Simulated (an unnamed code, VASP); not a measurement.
One calculation of NbC, two programs

```xyz
2
Lattice="0.0000 2.1560 2.2000 2.1560 0.0000 2.2000 2.1560 2.1560 0.0000" Properties=species:S:1:pos:R:3 pbc="T T T"
Nb    0.0000    0.0000    0.0000
C     2.1560    2.1560    2.2000
```

Change from the starting cell: equal xx and yy strain of -2 %, PAW files.

Alike in both runs: task electric field gradients; functional PBEsol; k mesh 14 × 14 × 14; occupations fermi-dirac, width 0.08 eV; no spin polarisation.

```csv
,VASP,unnamed code
version,VASP 6.6.1,unnamed code
potentials or method,"VASP PAW PBE potentials, release 64 (Nb_sv, C)","PAW with the unnamed code's default frozen-core files, scalar-relativistic"
plane-wave cutoff (eV),520,420
valence electrons in the cell,17,17
```

```csv
,VASP,unnamed code,unnamed code less VASP
pressure (GPa),27.6,28.1,+0.49
"traceless stress, the component that is largest in VASP (GPa)",-10.62,-10.62,-0.007
size of Vzz on the site where it differs most (V/Å²),41.1,40.6,-0.57
```

VASP's potentials were made for PBE, not for PBEsol.

How long it took:

|  | VASP | unnamed code |
| --- | --- | --- |
| wall time | not given | 3.7 s |
| run on | 1 core | 1 thread |
| processor | Intel Xeon 8259CL | Intel Xeon 6975P-C (Granite Rapids) |
| launch command | `mpirun -np 1 vasp_std > vasp.out` | `dft run input.yaml --threads 1 --pin off --max-ram 3072MiB --backend cpu --events-out ev --progress --plain --runs-dir out` |

Each run was timed once on a host shared with other jobs, which can slow it. A time includes anything else that the run computed. The unnamed code was a development build. These times show the scale of the cost.
